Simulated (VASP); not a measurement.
# Co (Fd-3m) in VASP: a series of runs, part 3 of 3

VASP 6.6.1. Earlier steps stand in the parts before.

### Step 4. Single point, BLYP (volume scaled by 0.92)

Contents of INCAR:

```
PREC = Accurate
ENCUT = 520
EDIFF = 1E-6
ISMEAR = -1
SIGMA = 0.1
LREAL = False
LASPH = True
NELM = 100
ALGO = Normal
ISIF = 2
LWAVE = False
LCHARG = False
GGA = B5
ALDAX = 1.0
AGGAX = 1.0
AGGAC = 1.0
ALDAC = 0.0
NBANDS = 16
```

Contents of KPOINTS:

```
Automatic mesh
0
Gamma
  12 12 12
```

Contents of POSCAR:

```
Co
1.0
    0.0000000000      2.4328788635      2.4328788635
    2.4328788635      0.0000000000      2.4328788635
    2.4328788635      2.4328788635      0.0000000000
Co
2
Direct
    0.1250000000      0.1250000000      0.1250000000
    0.8750000000      0.8750000000      0.8750000000
```

Potentials or basis: VASP PAW PBE potentials, release 64 (Co).

Started as:

```console
> cat potpaw_PBE.64/Co/POTCAR > POTCAR
> mpirun -np 1 vasp_std > vasp.out
```

OUTCAR:

```text
PREC = Accurate
   ENCUT = 520
   EDIFF = 1E-6
   ISMEAR = -1
   LREAL = False
   LASPH = True
   NELM = 100
   ISIF = 2
   GGA = B5

 ion  position               nearest neighbor table
   1  0.125  0.125  0.125-   2 2.11   2 2.11   2 2.11   2 2.11
   2  0.875  0.875  0.875-   1 2.11   1 2.11   1 2.11   1 2.11

  LATTYP: Found a face centered cubic cell.
 ALAT       =     4.8657577270

  Lattice vectors:

 A1 = (   0.0000000000,   2.4328788635,   2.4328788635)
 A2 = (   2.4328788635,   0.0000000000,   2.4328788635)
 A3 = (   2.4328788635,   2.4328788635,   0.0000000000)

Analysis of symmetry for initial positions (statically):
=====================================================================
 Subroutine PRICEL returns:
 Original cell was already a primitive cell.

 Routine SETGRP: Setting up the symmetry group for a
 face centered cubic supercell.

 Subroutine GETGRP returns: Found 48 space group operations
 (whereof 12 operations were pure point group operations)
 out of a pool of 48 trial point group operations.

The static configuration has the point symmetry D_3d.
 The point group associated with its full space group is O_h .

Analysis of symmetry for dynamics (positions and initial velocities):
=====================================================================
 Subroutine PRICEL returns:
 Original cell was already a primitive cell.

 Routine SETGRP: Setting up the symmetry group for a
 face centered cubic supercell.

 Subroutine GETGRP returns: Found 48 space group operations
 (whereof 12 operations were pure point group operations)
 out of a pool of 48 trial point group operations.

The dynamic configuration has the point symmetry D_3d.
 The point group associated with its full space group is O_h .

 Subroutine INISYM returns: Found 48 space group operations
 (whereof 12 operations are pure point group operations),
 and found     1 'primitive' translations

----------------------------------------------------------------------------------------

                                     Primitive cell

  volume of cell :      28.7999

  direct lattice vectors                    reciprocal lattice vectors
     0.000000000  2.432878864  2.432878864    -0.205517836  0.205517836  0.205517836
     2.432878864  0.000000000  2.432878864     0.205517836 -0.205517836  0.205517836
     2.432878864  2.432878864  0.000000000     0.205517836  0.205517836 -0.205517836

  length of vectors
     3.440610284  3.440610284  3.440610284     0.355967334  0.355967334  0.355967334

  position of ions in fractional coordinates (direct lattice)
     0.125000000  0.125000000  0.125000000
     0.875000000  0.875000000  0.875000000

  ion indices of the primitive-cell ions
   primitive index   ion index
                 1           1
                 2           2

----------------------------------------------------------------------------------------

 KPOINTS: Automatic mesh

Automatic generation of k-mesh.
 Grid dimensions read from file:
 generate k-points for:   12   12   12

 Generating k-lattice:

  Cartesian coordinates                     Fractional coordinates (reciprocal lattice)
    -0.017126486  0.017126486  0.017126486     0.083333333  0.000000000  0.000000000
     0.017126486 -0.017126486  0.017126486     0.000000000  0.083333333  0.000000000
     0.017126486  0.017126486 -0.017126486     0.000000000  0.000000000  0.083333333

  Length of vectors
     0.029663945  0.029663945  0.029663945

  Shift w.r.t. Gamma in fractional coordinates (k-lattice)
     0.000000000  0.000000000  0.000000000

 Subroutine IBZKPT returns following result:
 ===========================================

 Found     72 irreducible k-points:

 Following reciprocal coordinates:
            Coordinates               Weight
  0.000000  0.000000  0.000000      1.000000
  0.083333  0.000000  0.000000      8.000000
  0.166667  0.000000  0.000000      8.000000
  0.250000  0.000000  0.000000      8.000000
  0.333333  0.000000  0.000000      8.000000
  0.416667  0.000000  0.000000      8.000000
[... 16 lines left out ...]
  0.500000  0.166667  0.000000     24.000000
 -0.416667  0.166667  0.000000     24.000000
 [... further k-points ...]
   k-points           NKPTS =     72   k-points in BZ     NKDIM =     72   number of bands    NBANDS=     16
   number of dos      NEDOS =    301   number of ions     NIONS =      2
   total plane-waves  NPLWV =  21952
   dimension x,y,z NGX =    28 NGY =   28 NGZ =   28
   dimension x,y,z NGXF=    56 NGYF=   56 NGZF=   56
   ions per type =               2
   NGX,Y,Z   is equivalent  to a cutoff of  13.53, 13.53, 13.53 a.u.
   NGXF,Y,Z  is equivalent  to a cutoff of  27.06, 27.06, 27.06 a.u.
 SYSTEM =  unknown system
   PREC   = accura    normal or accurate (medium, high low for compatibility)
   ISTART =      0    job   : 0-new  1-cont  2-samecut
   ICHARG =      2    charge: 1-file 2-atom 10-const
   ISPIN  =      1    spin polarized calculation?
   LNONCOLLINEAR =      F non collinear calculations
   LSORBIT =      F    spin-orbit coupling
   LASPH  =      T    aspherical Exc in radial PAW
   ENCUT  =  520.0 eV  38.22 Ry    6.18 a.u.   6.40  6.40  6.40*2*pi/ulx,y,z
   NELM   =    100;   NELMIN=  2; NELMDL= -5     # of ELM steps
   EDIFF  = 0.1E-05   stopping-criterion for ELM
   LREAL  =      F    real-space projection
   EDIFFG = 0.1E-04   stopping-criterion for IOM
   NSW    =      0    number of steps for IOM
   IBRION =     -1    ionic relax: 0-MD 1-quasi-New 2-CG
   NFREE  =      0    steps in history (QN), initial steepest desc. (CG)
   ISIF   =      2    stress and relaxation
   ISYM   =      2    0-nonsym 1-usesym 2-fastsym
   POTIM  = 0.5000    time-step for ionic-motion
   TEBEG  =    0.0;   TEEND  =   0.0 temperature during run
   PSTRESS=    0.0 pullay stress
   NELECT =      18.0000    total number of electrons
   NUPDOWN=      -1.0000    fix difference up-down
   EMIN   =  10.00;   EMAX   =-10.00  energy-range for DOS
   EFERMI =   0.00;   METHOD = LEGACY
   ISMEAR =    -1;   SIGMA  =   0.10  broadening in eV -4-tet -1-fermi 0-gaus
   EFERMI_NEDOS =   21; number of points for ismear=-14 and -15
   IALGO  =     38    algorithm
   IMIX   =      4    mixing-type and parameters
     AMIX     =   0.40;   BMIX     =  1.00
     AMIX_MAG =   1.60;   BMIX_MAG =  1.00
  volume/ion in A,a.u.               =      14.40        97.18
  Fermi-wavevector in a.u.,A,eV,Ry     =   1.399701  2.645051 26.656018  1.959162
  Thomas-Fermi vector in A             =   2.522734
   LORBIT       =      0    0 simple, 1 ext, 2 COOP (PROOUT), +10 PAW based schemes
   GGA     = B5    functional components
   LHFCALC =     F    Hartree Fock is set to
   AEXX    =    0.0000 exact exchange contribution
   IVDW    =     0    specifies the selected vdW correction
   LEPSILON=     F    determine dielectric tensor
   LRPA    =     F    only Hartree local field effects (RPA)
 non-spin polarized calculation
  energy-cutoff  :      520.00
  volume of cell :       28.80
 maximum number of plane-waves:       794
 NGX is ok and might be reduce to    28
   NGX = 13   NGY = 13   NGZ = 13

 number of electron      17.9999994 magnetization

 Free energy of the ion-electron system (eV)
  ---------------------------------------------------
  ext. energy  EPLUGINS =         0.00000000
  ---------------------------------------------------
  free energy    TOTEN  =       -10.11014302 eV

  energy without entropy =       -9.97250528  energy(sigma->0) =      -10.04132415

 E-fermi :   7.1842     XC(G=0): -10.8913

 val. band max:        7.1689982715   @ k =   0.3333   0.1667   0.0833
 cond. band min:       7.1975718942   @ k =  -0.1667   0.1667   0.0000
 fundamental gap:      0.0285736227
 Fermi energy:         7.1841997462

 k-point     1 :       0.0000    0.0000    0.0000
  band No.  band energies     occupation
      1       0.2518      2.00000
      2       4.0112      2.00000
      3       4.0112      2.00000
      4       4.2223      2.00000
      5       4.2223      2.00000
      6       4.2223      2.00000
[... 8 lines left out ...]
     15      21.1093      0.00000
     16      21.1093      0.00000
[... 419 lines left out ...]
 k-point    24 :      -0.4167    0.1667    0.0000
  band No.  band energies     occupation
      1       3.4618      2.00000
      2       3.8458      2.00000
      3       3.9478      2.00000
      4       4.1338      2.00000
      5       4.6365      2.00000
      6       4.7178      2.00000
[... 8 lines left out ...]
     15      19.1862      0.00000
     16      23.1831      0.00000

 [... further k-points ...]
[... 5 lines left out ...]
  --------------------------------------------------------------------------------------
  -------------------------------------------------------------------------------------
  Total        1.9045300      1.9045300      1.9045300      0.0000000      0.0000000      0.0000000
  in kB      105.9514608    105.9514608    105.9514608      0.0000000      0.0000000      0.0000000
  external PRESSURE =     105.9514608 kB  Pullay stress =       0.0000000 kB

 VOLUME and BASIS-vectors are now :
 -----------------------------------------------------------------------------
  energy-cutoff  :      520.00
  volume of cell :       28.80
      direct lattice vectors                 reciprocal lattice vectors
     0.000000000  2.432878864  2.432878864    -0.205517836  0.205517836  0.205517836
     2.432878864  0.000000000  2.432878864     0.205517836 -0.205517836  0.205517836
     2.432878864  2.432878864  0.000000000     0.205517836  0.205517836 -0.205517836

 POSITION                                       TOTAL-FORCE (eV/Angst)
 -----------------------------------------------------------------------------------
      0.60822      0.60822      0.60822        -0.000000     -0.000000     -0.000000
      4.25754      4.25754      4.25754         0.000000      0.000000      0.000000
 -----------------------------------------------------------------------------------
    total drift:                                0.000000     -0.000000     -0.000000

  FREE ENERGIE OF THE ION-ELECTRON SYSTEM (eV)
  ---------------------------------------------------
  free  energy   TOTEN  =       -10.1101430220 eV

  energy  without entropy=       -9.9725052822  energy(sigma->0) =      -10.04132415
```

It took 30 s on 1 thread of Intel Xeon 6975P-C, shared host; peak memory 0.17 GiB.

What came out:

- Free energy: -10.1101 eV
- Pressure: 10.6 GPa
- Band gap on the k mesh: zero (band 9 reaches 7.68 eV, above the bottom of band 10 at 6.90 eV)

Caveat: the PAW data sets were made with another functional, which shifts forces and pressure a little; the run has no spin polarisation. Spin polarisation is off, so any magnetic state and its effect on volume and gap are missing.

### Step 5. Summary

```csv
cell,k mesh,gap on the mesh (eV),pressure (GPa)
"a = 3.538 Å, angles 60.0°, 2 atoms",11 × 11 × 11,none,-0.4
"a = 3.390 Å, angles 60.0°, 2 atoms",12 × 12 × 12,none,18.3
"a = 3.441 Å, angles 60.0°, 2 atoms",12 × 12 × 12,none,10.6
```

Alike in all rows: task single point; level BLYP; potentials or basis VASP PAW PBE potentials, release 64 (Co); no spin polarisation; cutoff (eV) 520; smearing fermi-dirac 0.1 eV.

Caveats: the PAW data sets were made with another functional, which shifts forces and pressure a little; the run has no spin polarisation.

Absolute energies hang on the potentials; compare differences alone.
